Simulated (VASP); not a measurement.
Input of a VASP 6.6.1 run:

File INCAR:

```
  ALGO = Normal
  EDIFF = 1E-6
  ENCUT = 500
  GGA = PE
  GGA_COMPAT = False
  ISIF = 2
  ISMEAR = 0
  LASPH = True
  LCHARG = False
  LREAL = False
  LWAVE = False
  NBANDS = 26
  NELM = 120
  PREC = Accurate
  SIGMA = 0.01
```

KPOINTS

```
k-points
0
Gamma
  4 2 4
```

Contents of POSCAR:

```
CdTe
1.0
    4.6863142860      0.0000000000      0.0000000000
    0.0000000000      6.6274492208      0.0000000000
    0.0000000000      0.0000000000      4.6744412712
Cd Te
2 2
Direct
    0.0000000000     -0.0002959918      0.0000000000
    0.5000000000      0.4997040082      0.5000000000
    0.0000000000      0.2502959918      0.5000000000
    0.5000000000      0.7502959918      0.0000000000
```

Potentials or basis: VASP PAW PBE potentials, release 64 (Cd, Te).

Run with:

```console
$ cat potpaw_PBE.64/Cd/POTCAR potpaw_PBE.64/Te/POTCAR > POTCAR
$ mpirun -np 1 vasp_std > vasp.out
```

Task: Predict the pressure.

Result: 0.1 GPa.

Task: Predict the band gap on the k mesh.

Result: 0.56 eV.

Task: What does it give for the largest force?

Result: 0.003 eV/Å.

Stress tensor (GPa, compression positive):
```
 0.12  0.00  0.00
 0.00 -0.07  0.00
 0.00  0.00  0.19
```

Caveat: the k points lie up to 0.47 Å⁻¹ apart; semilocal functionals underestimate gaps, and a narrow one can read as zero; spin-orbit coupling is left out, which moves the levels of the heavy elements.

Time and hardware: the PBE single point behind this (4 atoms in its input) needed 46 s of wall time on one MPI rank of Intel Xeon 8481C. The host was shared, so the time is rough.
